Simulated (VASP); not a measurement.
# TePb (Fm-3m) in VASP: notebook

Aim: see how the results for TePb move with the level of theory and the settings. Levels: LDA, r2SCAN. Tasks: single point.

Program: VASP 6.6.1. These are calculated values, not measurements. Logs are shortened: lines on timing, memory, paths and dates and some standing lists are left out, and cuts for length are marked.

**1. The cell of the first run**

It takes space group Fm-3m (No. 225, cubic). Conventional cell: a = 6.536 Å, b = 6.536 Å, c = 6.536 Å, α = 90.00°, β = 90.00°, γ = 90.00°. Pb (site symmetry m-3m) has 6 Te at 3.27 Å within 4.3 Å. Te (site symmetry m-3m) has 6 Pb at 3.27 Å within 4.3 Å.

**2. Single point, LDA**

INCAR reads:

```
SYSTEM = TePb
PREC = Accurate
ENCUT = 500
EDIFF = 1E-6
ISMEAR = 0
SIGMA = 0.01
LREAL = .FALSE.
LASPH = .TRUE.
NELM = 120
ALGO = Normal
ISIF = 2
LWAVE = .FALSE.
LCHARG = .FALSE.
GGA = CA
NBANDS = 17
GGA_COMPAT = .FALSE.
```

KPOINTS reads:

```
Automatic mesh
0
G
  4 4 4
  0 0 0
```

POSCAR reads:

```
TePb
1.0
    0.0000000000      3.2678368520      3.2678368520
    3.2678368520      0.0000000000      3.2678368520
    3.2678368520      3.2678368520      0.0000000000
Pb Te
1 1
Direct
    0.0000000000      0.0000000000      0.0000000000
    0.5000000000      0.5000000000      0.5000000000
```

Potentials or basis: VASP PAW LDA potentials, release 64 (Pb_d, Te).

Started as:

```console
> cat potpaw_LDA.64/Pb_d/POTCAR potpaw_LDA.64/Te/POTCAR > POTCAR
> mpirun -np 1 vasp_std > vasp.out
```

OUTCAR:

```text
SYSTEM = TePb
   PREC = Accurate
   ENCUT = 500
   EDIFF = 1E-6
   ISMEAR = 0
   LREAL = .FALSE.
   LASPH = .TRUE.
   NELM = 120
   ISIF = 2
   GGA = CA

 ion  position               nearest neighbor table
   1  0.000  0.000  0.000-   2 3.27   2 3.27   2 3.27   2 3.27   2 3.27   2 3.27
   2  0.500  0.500  0.500-   1 3.27   1 3.27   1 3.27   1 3.27   1 3.27   1 3.27

  LATTYP: Found a face centered cubic cell.
 ALAT       =     6.5356737040

  Lattice vectors:

 A1 = (   0.0000000000,   3.2678368520,   3.2678368520)
 A2 = (   3.2678368520,   0.0000000000,   3.2678368520)
 A3 = (   3.2678368520,   3.2678368520,   0.0000000000)

Analysis of symmetry for initial positions (statically):
=====================================================================
 Subroutine PRICEL returns:
 Original cell was already a primitive cell.

 Routine SETGRP: Setting up the symmetry group for a
 face centered cubic supercell.

 Subroutine GETGRP returns: Found 48 space group operations
 (whereof 48 operations were pure point group operations)
 out of a pool of 48 trial point group operations.

The static configuration has the point symmetry O_h .

Analysis of symmetry for dynamics (positions and initial velocities):
=====================================================================
 Subroutine PRICEL returns:
 Original cell was already a primitive cell.

 Routine SETGRP: Setting up the symmetry group for a
 face centered cubic supercell.

 Subroutine GETGRP returns: Found 48 space group operations
 (whereof 48 operations were pure point group operations)
 out of a pool of 48 trial point group operations.

The dynamic configuration has the point symmetry O_h .

 Subroutine INISYM returns: Found 48 space group operations
 (whereof 48 operations are pure point group operations),
 and found     1 'primitive' translations

----------------------------------------------------------------------------------------

                                     Primitive cell

  volume of cell :      69.7929

  direct lattice vectors                    reciprocal lattice vectors
     0.000000000  3.267836852  3.267836852    -0.153006415  0.153006415  0.153006415
     3.267836852  0.000000000  3.267836852     0.153006415 -0.153006415  0.153006415
     3.267836852  3.267836852  0.000000000     0.153006415  0.153006415 -0.153006415

  length of vectors
     4.621419196  4.621419196  4.621419196     0.265014884  0.265014884  0.265014884

  position of ions in fractional coordinates (direct lattice)
[... 62 lines left out ...]
   EDIFF  = 0.1E-05   stopping-criterion for ELM
   LREAL  =      F    real-space projection
   EDIFFG = 0.1E-04   stopping-criterion for IOM
   NSW    =      0    number of steps for IOM
   IBRION =     -1    ionic relax: 0-MD 1-quasi-New 2-CG
   NFREE  =      0    steps in history (QN), initial steepest desc. (CG)
   ISIF   =      2    stress and relaxation
   ISYM   =      2    0-nonsym 1-usesym 2-fastsym
   POTIM  = 0.5000    time-step for ionic-motion
   TEBEG  =    0.0;   TEEND  =   0.0 temperature during run
   PSTRESS=    0.0 pullay stress
   NELECT =      20.0000    total number of electrons
   NUPDOWN=      -1.0000    fix difference up-down
   EMIN   =  10.00;   EMAX   =-10.00  energy-range for DOS
   EFERMI =   0.00;   METHOD = LEGACY
   ISMEAR =     0;   SIGMA  =   0.01  broadening in eV -4-tet -1-fermi 0-gaus
   EFERMI_NEDOS =   21; number of points for ismear=-14 and -15
   IALGO  =     38    algorithm
   IMIX   =      4    mixing-type and parameters
     AMIX     =   0.40;   BMIX     =  1.00
     AMIX_MAG =   1.60;   BMIX_MAG =  1.00
  volume/ion in A,a.u.               =      34.90       235.49
  Fermi-wavevector in a.u.,A,eV,Ry     =   1.079314  2.039608 15.849680  1.164919
  Thomas-Fermi vector in A             =   2.215276
   LORBIT       =      0    0 simple, 1 ext, 2 COOP (PROOUT), +10 PAW based schemes
   GGA     = CA    functional components
   LHFCALC =     F    Hartree Fock is set to
   AEXX    =    0.0000 exact exchange contribution
   IVDW    =     0    specifies the selected vdW correction
   LEPSILON=     F    determine dielectric tensor
   LRPA    =     F    only Hartree local field effects (RPA)
 non-spin polarized calculation
 Gauss-broadening in eV      SIGMA  =   0.01
  energy-cutoff  :      500.00
  volume of cell :       69.79
 maximum number of plane-waves:      1807
 NGX is ok and might be reduce to    36
   NGX = 17   NGY = 17   NGZ = 17

 number of electron      20.0000002 magnetization

 Free energy of the ion-electron system (eV)
  ---------------------------------------------------
  ext. energy  EPLUGINS =         0.00000000
  ---------------------------------------------------
  free energy    TOTEN  =        -8.72238259 eV

  energy without entropy =       -8.72238259  energy(sigma->0) =       -8.72238259

 E-fermi :   5.0591     XC(G=0):  -9.4286

 val. band max:        4.9683624210   @ k =   0.5000   0.0000   0.0000
 cond. band min:       5.6694087487   @ k =   0.5000   0.0000   0.0000
 fundamental gap:      0.7010463277
 Fermi energy:         5.0590969989

 k-point     1 :       0.0000    0.0000    0.0000
  band No.  band energies     occupation
      1     -11.6434      2.00000
      2     -11.6434      2.00000
      3     -11.6319      2.00000
      4     -11.6319      2.00000
      5     -11.6319      2.00000
      6      -6.8029      2.00000
[... 137 lines left out ...]
      4     -11.6252      2.00000
      5     -11.6088      2.00000
      6      -5.0945      2.00000
[... 9 lines left out ...]
     16      15.8621      0.00000
     17      15.8959      0.00000

------------------------ aborting loop because EDIFF is reached ----------------------------------------

  FORCE on cell =-STRESS in cart. coord.  units (eV):
  Direction    XX          YY          ZZ          XY          YZ          ZX
  --------------------------------------------------------------------------------------
  -------------------------------------------------------------------------------------
  Total       -1.2822432     -1.2822432     -1.2822432      0.0000000     -0.0000000      0.0000000
  in kB      -29.4353962    -29.4353962    -29.4353962      0.0000000     -0.0000000      0.0000000
  external PRESSURE =     -29.4353962 kB  Pullay stress =       0.0000000 kB

 VOLUME and BASIS-vectors are now :
 -----------------------------------------------------------------------------
  energy-cutoff  :      500.00
  volume of cell :       69.79
      direct lattice vectors                 reciprocal lattice vectors
     0.000000000  3.267836852  3.267836852    -0.153006415  0.153006415  0.153006415
     3.267836852  0.000000000  3.267836852     0.153006415 -0.153006415  0.153006415
     3.267836852  3.267836852  0.000000000     0.153006415  0.153006415 -0.153006415

 POSITION                                       TOTAL-FORCE (eV/Angst)
 -----------------------------------------------------------------------------------
      0.00000      0.00000      0.00000         0.000000     -0.000000      0.000000
      3.26784      3.26784      3.26784        -0.000000      0.000000      0.000000
 -----------------------------------------------------------------------------------
    total drift:                               -0.000000      0.000000      0.000000

  FREE ENERGIE OF THE ION-ELECTRON SYSTEM (eV)
  ---------------------------------------------------
  free  energy   TOTEN  =        -8.7223825940 eV

  energy  without entropy=       -8.7223825940  energy(sigma->0) =       -8.72238259
```

OSZICAR:

```text
N       E                     dE             d eps       ncg     rms          rms(c)
DAV:   1     0.150537068066E+03    0.15054E+03   -0.93265E+03   272   0.110E+03
DAV:   2     0.174406660962E+01   -0.14879E+03   -0.14344E+03   297   0.284E+02
DAV:   3    -0.860750733633E+01   -0.10352E+02   -0.10308E+02   361   0.831E+01
DAV:   4    -0.885691323405E+01   -0.24941E+00   -0.24929E+00   343   0.152E+01
DAV:   5    -0.886656749620E+01   -0.96543E-02   -0.96539E-02   388   0.271E+00    0.315E+00
DAV:   6    -0.873121393451E+01    0.13535E+00   -0.30898E-01   408   0.372E+00    0.193E+00
DAV:   7    -0.872314416154E+01    0.80698E-02   -0.71907E-02   355   0.129E+00    0.912E-01
DAV:   8    -0.872257544315E+01    0.56872E-03   -0.84998E-03   350   0.886E-01    0.137E-01
DAV:   9    -0.872238345579E+01    0.19199E-03   -0.14985E-03   401   0.350E-01    0.430E-02
DAV:  10    -0.872238131155E+01    0.21442E-05   -0.98132E-05   349   0.754E-02    0.221E-02
DAV:  11    -0.872238260480E+01   -0.12932E-05   -0.83799E-06   374   0.147E-02    0.534E-03
DAV:  12    -0.872238259404E+01    0.10763E-07   -0.53651E-07   216   0.105E-02
   1 F= -.87223826E+01 E0= -.87223826E+01  d E =-.620679E-39
```

stdout:

```text
POSCAR found type information on POSCAR PbTe
 POSCAR found :  2 types and       2 ions
 scaLAPACK will be used
 LDA part: xc-table for (Slater(with rela. corr.)+CA(PZ))
 , standard interpolation
 POSCAR, INCAR and KPOINTS ok, starting setup
 FFT: planning ... GRIDC
 FFT: planning ... GRID_SOFT
 FFT: planning ... GRID
 WAVECAR not read
 entering main loop
```

Wall time 19 s (1 thread of Intel Xeon 8259CL, shared host); peak memory 0.17 GiB.

What came out:

```yaml
Free_energy: -8.7224 eV
Pressure: -2.9 GPa
Band_gap_on_the_k_mesh: 0.70 eV, direct
```

Caveat: spin-orbit coupling is left out, which moves the levels of the heavy elements. A k mesh can miss the band edges.

**3. Single point, r2SCAN**

POSCAR is that of step 2.

INCAR.step1 reads:

```
SYSTEM = TePb
PREC = Accurate
ENCUT = 550
ISMEAR = 0
SIGMA = 0.01
LREAL = .False.
LASPH = .True.
NELM = 120
NBANDS = 17
GGA = PE
ALGO = Normal
EDIFF = 1E-5
LWAVE = .True.
LCHARG = .False.
GGA_COMPAT = .False.
```

INCAR.step2 reads:

```
SYSTEM = TePb
PREC = Accurate
ENCUT = 550
EDIFF = 1E-6
ISMEAR = 0
SIGMA = 0.01
LREAL = .False.
LASPH = .True.
NELM = 120
ALGO = Normal
ISIF = 2
LWAVE = .False.
LCHARG = .False.
METAGGA = R2SCAN
LMIXTAU = .True.
NBANDS = 17
ISTART = 1
GGA_COMPAT = .False.
```

KPOINTS reads:

```
Automatic mesh
0
Gamma
  4 4 4
  0 0 0
```

Potentials or basis: VASP PAW PBE potentials, release 64 (Pb_d, Te).

Started as:

```console
> cat potpaw_PBE.64/Pb_d/POTCAR potpaw_PBE.64/Te/POTCAR > POTCAR
> cp INCAR.step1 INCAR
> mpirun -np 1 vasp_std > vasp.out
> cp INCAR.step2 INCAR
> mpirun -np 1 vasp_std > vasp.out
```

Run time: 2 min. Hardware: 1 thread of Intel Xeon 8259CL, shared host; peak memory 0.22 GiB.

The run converged. Its results:

| Property | Result |
| --- | --- |
| Free energy | -82.6968 eV |
| Pressure | 0.0 GPa |
| Band gap on the k mesh | 1.09 eV, direct |

Levels at points of the mesh, in eV from the valence-band top:
| k point | band 7 | band 8 | band 9 | band 10 | band 11 | band 12 | band 13 | band 14 |
| --- | --- | --- | --- | --- | --- | --- | --- | --- |
| (0.00, 0.00, 0.00) | -5.72 | -1.35 | -1.35 | -1.35 | 4.32 | 4.32 | 4.32 | 6.27 |
| (0.50, 0.00, 0.00) | -8.71 | -0.90 | -0.90 | 0.00 | 1.09 | 1.51 | 1.51 | 8.91 |
| (0.50, 0.50, 0.00) | -7.44 | -4.41 | -2.76 | -2.76 | 3.74 | 5.71 | 5.71 | 6.97 |

Caveat: the PAW data sets were made with another functional, which shifts forces and pressure a little; spin-orbit coupling is left out, which moves the levels of the heavy elements. A k mesh can miss the band edges.
